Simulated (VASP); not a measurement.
# CaO (Fm-3m) in VASP: phonons with r2SCAN

Aim: the phonons of CaO with r2SCAN.

Program: VASP 6.6.1. These are calculated values, not measurements. Logs are shortened: lines on timing, memory, paths and dates and some standing lists are left out, and cuts for length are marked.

## 1. The cell of the first run

Symmetry: Fm-3m, No. 225, cubic system. The conventional cell has a = 4.795 Å, b = 4.795 Å, c = 4.795 Å, α = 90.00°, β = 90.00°, γ = 90.00°. Within 3.2 Å of Ca (site symmetry m-3m) lie 6 O at 2.40 Å. O (site symmetry m-3m) has 6 Ca at 2.40 Å within 3.2 Å.

## 2. Phonons, r2SCAN

Input file INCAR:

```
PREC = Accurate ; ENCUT = 660
EDIFF = 1E-8 ; ISMEAR = 0
SIGMA = 0.01 ; LREAL = F
LASPH = T ; NELM = 120
ALGO = Normal ; ISIF = 2
LWAVE = F ; LCHARG = T
METAGGA = R2SCAN ; LMIXTAU = T
NBANDS = 15 ; IBRION = 6
NFREE = 2 ; POTIM = 0.015
NSW = 1 ; GGA_COMPAT = F
```

Input file KPOINTS:

```
regular mesh
0
Gamma
  6 6 6
```

Input file POSCAR:

```
CaO
1.0
    0.0000000000      2.3974000132      2.3974000132
    2.3974000132      0.0000000000      2.3974000132
    2.3974000132      2.3974000132      0.0000000000
Ca O
1 1
Direct
    0.0000000000      0.0000000000      0.0000000000
    0.5000000000      0.5000000000      0.5000000000
```

Potentials or basis: VASP PAW PBE potentials, release 64 (Ca_sv, O).

Launch:

```
> cat potpaw_PBE.64/Ca_sv/POTCAR potpaw_PBE.64/O/POTCAR > POTCAR
> mpirun -np 1 vasp_std > vasp.out
```

OUTCAR:

```text
PREC = Accurate
   ENCUT = 660
   EDIFF = 1E-8
   ISMEAR = 0
   LREAL = F
   LASPH = T
   NELM = 120
   ISIF = 2
   METAGGA = R2SCAN
   IBRION = 6
   NFREE = 2
   POTIM = 0.015
   NSW = 1

 ion  position               nearest neighbor table
   1  0.000  0.000  0.000-   2 2.40   2 2.40   2 2.40   2 2.40   2 2.40   2 2.40
   2  0.500  0.500  0.500-   1 2.40   1 2.40   1 2.40   1 2.40   1 2.40   1 2.40

  LATTYP: Found a face centered cubic cell.
 ALAT       =     4.7948000264

  Lattice vectors:

 A1 = (   0.0000000000,   2.3974000132,   2.3974000132)
 A2 = (   2.3974000132,   0.0000000000,   2.3974000132)
 A3 = (   2.3974000132,   2.3974000132,   0.0000000000)

Analysis of symmetry for initial positions (statically):
=====================================================================
 Subroutine PRICEL returns:
 Original cell was already a primitive cell.

 Routine SETGRP: Setting up the symmetry group for a
 face centered cubic supercell.

 Subroutine GETGRP returns: Found 48 space group operations
 (whereof 48 operations were pure point group operations)
 out of a pool of 48 trial point group operations.

The static configuration has the point symmetry O_h .

Analysis of symmetry for dynamics (positions and initial velocities):
=====================================================================
 Subroutine PRICEL returns:
 Original cell was already a primitive cell.

 Routine SETGRP: Setting up the symmetry group for a
 face centered cubic supercell.

 Subroutine GETGRP returns: Found 48 space group operations
 (whereof 48 operations were pure point group operations)
 out of a pool of 48 trial point group operations.

The dynamic configuration has the point symmetry O_h .

 Subroutine INISYM returns: Found 48 space group operations
 (whereof 48 operations are pure point group operations),
 and found     1 'primitive' translations

----------------------------------------------------------------------------------------

                                     Primitive cell

  volume of cell :      27.5582

  direct lattice vectors                    reciprocal lattice vectors
     0.000000000  2.397400013  2.397400013    -0.208559271  0.208559271  0.208559271
     2.397400013  0.000000000  2.397400013     0.208559271 -0.208559271  0.208559271
     2.397400013  2.397400013  0.000000000     0.208559271  0.208559271 -0.208559271

  length of vectors
     3.390435613  3.390435613  3.390435613     0.361235254  0.361235254  0.361235254

  position of ions in fractional coordinates (direct lattice)
     0.000000000  0.000000000  0.000000000
     0.500000000  0.500000000  0.500000000

  ion indices of the primitive-cell ions
   primitive index   ion index
                 1           1
                 2           2

----------------------------------------------------------------------------------------

 KPOINTS: regular mesh

Automatic generation of k-mesh.
 Grid dimensions read from file:
 generate k-points for:    6    6    6

 Generating k-lattice:

  Cartesian coordinates                     Fractional coordinates (reciprocal lattice)
    -0.034759879  0.034759879  0.034759879     0.166666667  0.000000000  0.000000000
     0.034759879 -0.034759879  0.034759879     0.000000000  0.166666667  0.000000000
     0.034759879  0.034759879 -0.034759879     0.000000000  0.000000000  0.166666667

  Length of vectors
     0.060205876  0.060205876  0.060205876

  Shift w.r.t. Gamma in fractional coordinates (k-lattice)
     0.000000000  0.000000000  0.000000000

 Subroutine IBZKPT returns following result:
 ===========================================

[... 51 lines left out ...]
   EMIN   =  10.00;   EMAX   =-10.00  energy-range for DOS
   EFERMI =   0.00;   METHOD = LEGACY
   ISMEAR =     0;   SIGMA  =   0.01  broadening in eV -4-tet -1-fermi 0-gaus
   EFERMI_NEDOS =   21; number of points for ismear=-14 and -15
   IALGO  =     38    algorithm
   IMIX   =      4    mixing-type and parameters
     AMIX     =   0.40;   BMIX     =  1.00
     AMIX_MAG =   1.60;   BMIX_MAG =  1.00
  volume/ion in A,a.u.               =      13.78        92.99
  Fermi-wavevector in a.u.,A,eV,Ry     =   1.365728  2.580852 25.377776  1.865214
  Thomas-Fermi vector in A             =   2.491931
   LORBIT       =      0    0 simple, 1 ext, 2 COOP (PROOUT), +10 PAW based schemes
   METAGGA = R2SCAN    functional components
   LHFCALC =     F    Hartree Fock is set to
   AEXX    =    0.0000 exact exchange contribution
   IVDW    =     0    specifies the selected vdW correction
   LEPSILON=     F    determine dielectric tensor
   LRPA    =     F    only Hartree local field effects (RPA)
 finite differences with symmetry
 non-spin polarized calculation
 Gauss-broadening in eV      SIGMA  =   0.01
  energy-cutoff  :      660.00
  volume of cell :       27.56
 maximum number of plane-waves:      1068
   NGX = 15   NGY = 15   NGZ = 15

--------------------------------------- Ionic step        1  -------------------------------------------

 number of electron      15.9999997 magnetization

 Free energy of the ion-electron system (eV)
  ---------------------------------------------------
  ext. energy  EPLUGINS =         0.00000000
  ---------------------------------------------------
  free energy    TOTEN  =       -19.45845409 eV

  energy without entropy =      -19.45845409  energy(sigma->0) =      -19.45845409

------------------------ aborting loop because EDIFF is reached ----------------------------------------

  FORCE on cell =-STRESS in cart. coord.  units (eV):
  Direction    XX          YY          ZZ          XY          YZ          ZX
  --------------------------------------------------------------------------------------
  -------------------------------------------------------------------------------------
  Total        0.1583882      0.1583882      0.1583882     -0.0000000     -0.0000000     -0.0000000
  in kB        9.2083526      9.2083526      9.2083526     -0.0000000     -0.0000000     -0.0000000
  external PRESSURE =       9.2083526 kB  Pullay stress =       0.0000000 kB
[... 131 lines left out ...]
--------------------------------------- Ionic step        5  -------------------------------------------

 number of electron      15.9999999 magnetization

 Free energy of the ion-electron system (eV)
  ---------------------------------------------------
  ext. energy  EPLUGINS =         0.00000000
  ---------------------------------------------------
  free energy    TOTEN  =       -19.45804996 eV

  energy without entropy =      -19.45804996  energy(sigma->0) =      -19.45804996

 E-fermi :   2.1276     XC(G=0): -11.1118

 val. band max:        2.0527674036   @ k =   0.0000   0.0000   0.0000
 cond. band min:       6.2421167983   @ k =   0.0000   0.5000   0.5000
 fundamental gap:      4.1893493947
 Fermi energy:         2.1275795818

 k-point     1 :       0.0000    0.0000    0.0000
  band No.  band energies     occupation
      1     -36.9705      2.00000
      2     -16.8577      2.00000
      3     -16.8574      2.00000
      4     -16.8574      2.00000
      5     -14.4332      2.00000
      6       2.0528      2.00000
      7       2.0528      2.00000
      8       2.0528      2.00000
      9       7.5432      0.00000
     10       8.9266      0.00000
     11       8.9275      0.00000
     12       8.9275      0.00000
     13      10.5343      0.00000
     14      10.5359      0.00000
[... 401 lines left out ...]
      2     -17.6461      2.00000
      3     -17.2898      2.00000
      4     -16.9849      2.00000
      5     -13.5946      2.00000
      6       0.3354      2.00000
      7       0.9442      2.00000
      8       1.0804      2.00000
      9       8.6738      0.00000
     10      10.1493      0.00000
     11      11.4793      0.00000
     12      11.4794      0.00000
     13      12.9930      0.00000
     14      16.5051      0.00000
     15      16.7993      0.00000

 [... further k-points ...]

------------------------ aborting loop because EDIFF is reached ----------------------------------------

  FORCE on cell =-STRESS in cart. coord.  units (eV):
  Direction    XX          YY          ZZ          XY          YZ          ZX
  --------------------------------------------------------------------------------------
  -------------------------------------------------------------------------------------
  Total        0.1646715      0.1578265      0.1578265     -0.0000000      0.0000000      0.0000000
  in kB        9.5736472      9.1756945      9.1756945     -0.0000000      0.0000000      0.0000000
  external PRESSURE =       9.3083454 kB  Pullay stress =       0.0000000 kB
[... 17 lines left out ...]
  FREE ENERGIE OF THE ION-ELECTRON SYSTEM (eV)
  ---------------------------------------------------
  free  energy   TOTEN  =       -19.4580499587 eV

  energy  without entropy=      -19.4580499587  energy(sigma->0) =      -19.45804996

 INTERNAL STRAIN TENSORS FROM DISPLACED ATOMS
 ============================================

 INTERNAL STRAIN TENSOR FOR ION    1 for displacements in x,y,z  (eV/Angst):
          X           Y           Z          XY          YZ          ZX
  --------------------------------------------------------------------------------
  x     0.00000     0.00000     0.00000     0.00000     0.00000     0.00000
  y     0.00000     0.00000     0.00000     0.00000     0.00000     0.00000
  z     0.00000     0.00000     0.00000     0.00000     0.00000     0.00000

 INTERNAL STRAIN TENSOR FOR ION    2 for displacements in x,y,z  (eV/Angst):
          X           Y           Z          XY          YZ          ZX
  --------------------------------------------------------------------------------
  x     0.00000     0.00000     0.00000     0.00000     0.00000     0.00000
  y     0.00000     0.00000     0.00000     0.00000     0.00000     0.00000
  z     0.00000     0.00000     0.00000     0.00000     0.00000     0.00000

 Eigenvectors and eigenvalues of the dynamical matrix
 ----------------------------------------------------

   1 f  =    8.891411 THz    55.866386 2PiTHz  296.585561 cm-1    36.771906 meV
             X         Y         Z           dx          dy          dz
      0.000000  0.000000  0.000000     0.000000    0.000000   -0.533299
      2.397400  2.397400  2.397400     0.000000   -0.000000    0.845927
[... 21 lines left out ...]
   6 f/i=    0.008956 THz     0.056272 2PiTHz    0.298740 cm-1     0.037039 meV
             X         Y         Z           dx          dy          dz
      0.000000  0.000000  0.000000    -0.007765    0.424487   -0.731671
      2.397400  2.397400  2.397400    -0.004895    0.267610   -0.461269

 ELASTIC MODULI CONTR FROM IONIC RELAXATION (kBar)
 Direction    XX          YY          ZZ          XY          YZ          ZX
 --------------------------------------------------------------------------------
 XX           0.0000      0.0000      0.0000      0.0000      0.0000      0.0000
 YY           0.0000      0.0000      0.0000      0.0000      0.0000      0.0000
 ZZ           0.0000      0.0000      0.0000      0.0000      0.0000      0.0000
 XY           0.0000      0.0000      0.0000      0.0000      0.0000      0.0000
 YZ           0.0000      0.0000      0.0000      0.0000      0.0000      0.0000
 ZX           0.0000      0.0000      0.0000      0.0000      0.0000      0.0000
 --------------------------------------------------------------------------------
```

Wall time 9 min (1 thread of Intel Xeon 8259CL, shared host); peak memory 0.19 GiB.

What came out:

```yaml
Highest_phonon_frequency_at_Γ_LO-TO_splitting_left_out: 297 cm⁻¹
```

Phonon frequencies in cm⁻¹ (negative: imaginary):
```tsv
q point	frequencies
(0.000, 0.000, 0.000)	0 0 0 297 297 297
```

Caveat: the k points lie up to 0.38 Å⁻¹ apart; the PAW data sets were made with another functional, which shifts forces and pressure a little.
